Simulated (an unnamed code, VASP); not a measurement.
## Two plane-wave programs on WS2

```
W S
1.0
     3.11671    0.00000    0.00000
    -1.55835    2.69915    0.00000
     0.00000    0.00000   30.83257
W S
1 2
Direct
  0.33333 0.66667 0.29190
  0.66667 0.33333 0.34319
  0.66667 0.33333 0.24061
```

Change from the starting cell: hydrostatic strain -2.0%.

Alike in both runs: task single point; functional r2SCAN; k mesh 12 × 12 × 1; no spin polarisation.

|  | VASP | unnamed code |
| --- | --- | --- |
| version | VASP 6.6.1 | unnamed code |
| potentials or method | VASP PAW PBE potentials, release 64 (W_sv, S) | plane waves, PAW |
| plane-wave cutoff (eV) | 520 | 500 |
| occupations | gaussian, width 0.01 eV | fixed |
| valence electrons in the cell | 26 | 26 |

|  | VASP | unnamed code | unnamed code less VASP |
| --- | --- | --- | --- |
| gap on the k mesh at the Fermi level (eV) | 2.12 | 2.13 | +0.007 |
| rms of the force components (eV/Å) | 0.013 | 0.001 | -0.0124 |

VASP's potentials were made for PBE, not for r2SCAN. Atom by atom the forces differ by 0.012 eV/Å (rms over components). The unnamed code's warnings: xc potential rough in thin density.

Spin-orbit coupling is off throughout.

Cost of the runs:

- unnamed code: 8.5 s of wall time on 4 threads of an Arm Neoverse V2, started by `dft run input.yaml --threads 4 --pin off --max-ram 5529MiB --backend cpu --events-out ev --progress --plain --runs-dir out`.

Each time is that of a single run on a host shared with other jobs, which can slow it. A time includes anything else that the run computed. The unnamed code was a development build.
